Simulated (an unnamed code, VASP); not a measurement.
## Two plane-wave programs on AlGaN2

```
CELL_PARAMETERS angstrom
1.37529 0.84309 4.77069
-1.37529 0.84309 4.77069
0.00000 -1.68618 4.77069
ATOMIC_POSITIONS crystal
Al 0.00000 0.00000 0.00000
Ga 0.50000 0.50000 0.50000
N 0.25483 0.25483 0.25081
N 0.74517 0.74517 0.74919
```

Change from the starting cell: uniaxial_x strain -5.8%.

Alike in both runs: task single point; functional r2SCAN; k mesh 10 × 10 × 10; no spin polarisation.

```csv
,VASP,unnamed code
version,VASP 6.6.1,unnamed code
potentials or method,"VASP PAW PBE potentials, release 64 (Al, Ga_d, N)","plane waves, PAW"
plane-wave cutoff (eV),520,500
occupations,"gaussian, width 0.01 eV",fixed
valence electrons in the cell,26,26
```

|  | VASP | unnamed code | unnamed code less VASP |
| --- | --- | --- | --- |
| gap on the k mesh at the Fermi level (eV) | 3.05 | 3.06 | +0.015 |
| pressure (GPa) | 18.9 | 18.4 | -0.57 |
| traceless stress, the component that is largest in VASP (GPa) | 22.82 | 22.83 | +0.009 |
| rms of the force components (eV/Å) | 0.039 | 0.000 | -0.0393 |

VASP's potentials were made for PBE, not for r2SCAN. Atom by atom the forces differ by 0.039 eV/Å (rms over components).

Run times:

|  | VASP | unnamed code |
| --- | --- | --- |
| wall time | not given | 3.2 s |
| run on | 1 core | 4 threads |
| processor | Intel Xeon Platinum 8375C (Ice Lake) | not recorded |
| launch command | `mpirun -np 1 vasp_std > vasp.out` | `dft run input.yaml --threads 4 --pin off --max-ram 3686MiB --backend cpu --events-out ev --progress --plain --runs-dir out` |

Each time is that of a single run on a shared host, so it is rough. A run may also have computed things that aren't shown. The unnamed code was a development build.
